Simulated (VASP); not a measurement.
Wanted: the native input for a VASP 6.6.1 run.

| Item | Value |
| --- | --- |
| Task | single point |
| Functional | LDA |
| Potentials or basis | VASP PAW LDA potentials, release 64 (Zn, S) |
| Cutoff | 500 eV |
| k mesh | 9 × 9 × 4 |
| Occupations | gaussian, width 0.01 eV |
| Spin | no spin polarisation |
| Dipole correction | no |
| Further INCAR settings | ALGO = Normal; EDIFF = 1e-06; NBANDS = 26 |

The structure of ZnS lies in POSCAR:

```
ZnS
1.0
    3.7475671463      0.0000000000      0.0000000000
   -1.8737835732      3.2454883511      0.0000000000
    0.0000000000      0.0000000000      6.0811124960
Zn S
2 2
Direct
    0.3333333333      0.6666666667     -0.0006244280
    0.6666666667      0.3333333333      0.4993755720
    0.3333333333      0.6666666667      0.3756244280
    0.6666666667      0.3333333333      0.8756244280
```

One way to write it, as run:

INCAR

```
SYSTEM = ZnS
PREC = Accurate
ENCUT = 500
EDIFF = 1E-6
ISMEAR = 0
SIGMA = 0.01
LREAL = .FALSE.
LASPH = .TRUE.
NELM = 120
ALGO = Normal
ISIF = 2
LWAVE = .FALSE.
LCHARG = .FALSE.
GGA = CA
NBANDS = 26
GGA_COMPAT = .FALSE.
```

KPOINTS

```
Automatic mesh
0
G
  9 9 4
  0 0 0
```

Potentials or basis: VASP PAW LDA potentials, release 64 (Zn, S).

Run with:

```sh
$ cat potpaw_LDA.64/Zn/POTCAR potpaw_LDA.64/S/POTCAR > POTCAR
$ mpirun -np 1 vasp_std > vasp.out
```

It gave:

* Pressure: 0.7 GPa
* Band gap on the k mesh: 2.29 eV

It took 47 s on 1 thread of Intel Xeon 8481C, with other jobs on the host, peak memory 0.19 GiB.
